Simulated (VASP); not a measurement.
Write the native input for VASP 6.6.1 that does the following.

```
Task                   : single point
Functional             : LDA
Potentials or basis    : VASP PAW LDA potentials, release 64 (Ta_pv, Ag, O)
Cutoff                 : 520 eV
k mesh                 : 4 × 4 × 4
Occupations            : gaussian, width 0.01 eV
Spin                   : no spin polarisation
Dipole correction      : no
Further INCAR settings : ALGO = Normal; EDIFF = 1e-07; NBANDS = 28
```

The structure of TaAgO3 lies in POSCAR:

```
TaAgO3
1.0
    3.9993700000      0.0000000000      0.0000000000
    0.0000000000      3.9993700000      0.0000000000
    0.0000000000      0.0000000000      3.9993700000
Ta Ag O
1 1 3
Direct
    0.0000000000      0.0000000000      0.0000000000
    0.5000000000      0.5000000000      0.5000000000
    0.0000000000     -0.0050007876      0.5000000000
    0.0000000000      0.5000000000      0.0000000000
    0.5000000000      0.0000000000      0.0000000000
```

The input as run:

INCAR

```
PREC     = Accurate       # precision mode
ENCUT    = 520            # plane-wave cutoff, eV
EDIFF    = 1E-7           # SCF threshold, eV
ISMEAR   = 0              # smearing method
SIGMA    = 0.01           # smearing width, eV
LREAL    = F              # projectors in reciprocal space
LASPH    = T              # aspherical terms in the spheres
NELM     = 100            # most SCF steps
ALGO     = Normal         # electronic algorithm
ISIF     = 2              # what is computed and relaxed
LWAVE    = F              # write WAVECAR
LCHARG   = F              # write CHGCAR
GGA      = CA             # functional
NBANDS   = 28             # bands
```

KPOINTS

```
Automatic mesh
0
Gamma
  4 4 4
```

Potentials or basis: VASP PAW LDA potentials, release 64 (Ta_pv, Ag, O).

The run is started by

```sh
$ cat potpaw_LDA.64/Ta_pv/POTCAR potpaw_LDA.64/Ag/POTCAR potpaw_LDA.64/O/POTCAR > POTCAR
$ mpirun -np 1 vasp_std > vasp.out
```

It gave:

```json
{
 "Pressure": "-11.7 GPa",
 "Largest force": "0.100 eV/Å",
 "Band gap on the k mesh": "1.49 eV, indirect (least direct gap 2.06 eV)"
}
```

Caveat: spin-orbit coupling is left out, which moves the levels of the heavy elements.

Run time: 50 s on 1 thread of Intel(R) Xeon(R) Platinum 8488C (Sapphire Rapids) (shared host), peak memory 0.18 GiB.
